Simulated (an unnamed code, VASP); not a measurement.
# Two plane-wave programs on Ga2Cl

INCAR

```
SYSTEM = Ga2Cl
  ALGO = Normal
  EDIFF = 1E-6
  EDIFFG = -0.04
  ENCUT = 600
  GGA = PE
  IBRION = 2
  ISIF = 3
  ISMEAR = 0
  LASPH = .TRUE.
  LCHARG = .FALSE.
  LREAL = .FALSE.
  LWAVE = .FALSE.
  NELM = 60
  NSW = 90
  PREC = Accurate
  SIGMA = 0.1
```

Contents of KPOINTS:

```
k-points
0
G
  6 6 6
  0 0 0
```

POSCAR

```
Ga2Cl
1.0
    0.0000000000      3.1030917648      3.1030917648
    3.1030917648      0.0000000000      3.1030917648
    3.1030917648      3.1030917648      0.0000000000
Ga Cl
2 1
Direct
    0.2500000000      0.2500000000      0.2500000000
    0.7500000000      0.7500000000      0.7500000000
    0.0000000000      0.0000000000      0.0000000000
```

Input for the unnamed code:

```yaml
crystal:
  lattice:
    - [0.0, 3.1030917648, 3.1030917648]
    - [3.1030917648, 0.0, 3.1030917648]
    - [3.1030917648, 3.1030917648, 0.0]
  atoms:
    - { symbol: Ga, position: [0.25, 0.25, 0.25] }
    - { symbol: Ga, position: [0.75, 0.75, 0.75] }
    - { symbol: Cl, position: [0.0, 0.0, 0.0] }
basis:
  ecutwfc: 420
kpoints:
  mp_grid: { grid: [6, 6, 6] }
hamiltonian:
  xc: pbe
scf:
  occupations: { method: gaussian, width: 0.1 }
  lower_state_search: "off"
output:
  forces: true
  stress: true
  eigenvalues: true
relax:
  adjacent_minimum: "off"
  f_tol: 0.04
  max_steps: 70
  cell: { stress_tol: 0.4 }
```

Alike in both runs: task relaxation of cell and atoms; functional PBE; k mesh 6 × 6 × 6; occupations gaussian, width 0.1 eV; no spin polarisation.

|  | VASP | unnamed code |
| --- | --- | --- |
| version | VASP 6.6.1 | unnamed code |
| potentials or method | VASP PAW PBE potentials, release 64 (Ga_d, Cl), cutoff 600 eV | scalar-relativistic, plane waves, PAW |
| valence electrons in the cell | 33 | 33 |

VASP gave:

```
gap on the k mesh at the Fermi level, each at its own relaxed structure (eV) : none
relaxed volume (Å³/atom)                                                     : 29.55
relaxed length of the cell vector where the two differ most in proportion (Å)              : 5.005
```

**Question.** What did the unnamed code give for the same quantities?

**Answer.** gap on the k mesh at the Fermi level, each at its own relaxed structure (eV): none; relaxed volume (Å³/atom): 29.14; relaxed length of the cell vector where the two differ most in proportion (Å): 4.982.

A gap of «none» marks a metal or a gap that the smearing closes.

Noted on VASP's run: the volume moved by over 15 %.

Cost of the runs:

|  | unnamed code | VASP |
| --- | --- | --- |
| wall time | 9.3 s | not given |
| run on | 1 thread | 1 core |
| processor | Intel Xeon Platinum 8488C (Sapphire Rapids) | Intel Xeon 6975P-C (Granite Rapids) |
| launch command | `dft run input.yaml --threads 1 --pin off --max-ram 2560MiB --backend cpu --events-out ev --progress --plain --runs-dir out` | `mpirun -np 1 vasp_std > vasp.out` |

Each time is that of a single run on a host shared with other jobs, which can slow it. The unnamed code's time covers its whole relaxation, of 7 steps. The unnamed code was a development build. These times show the scale of the cost.
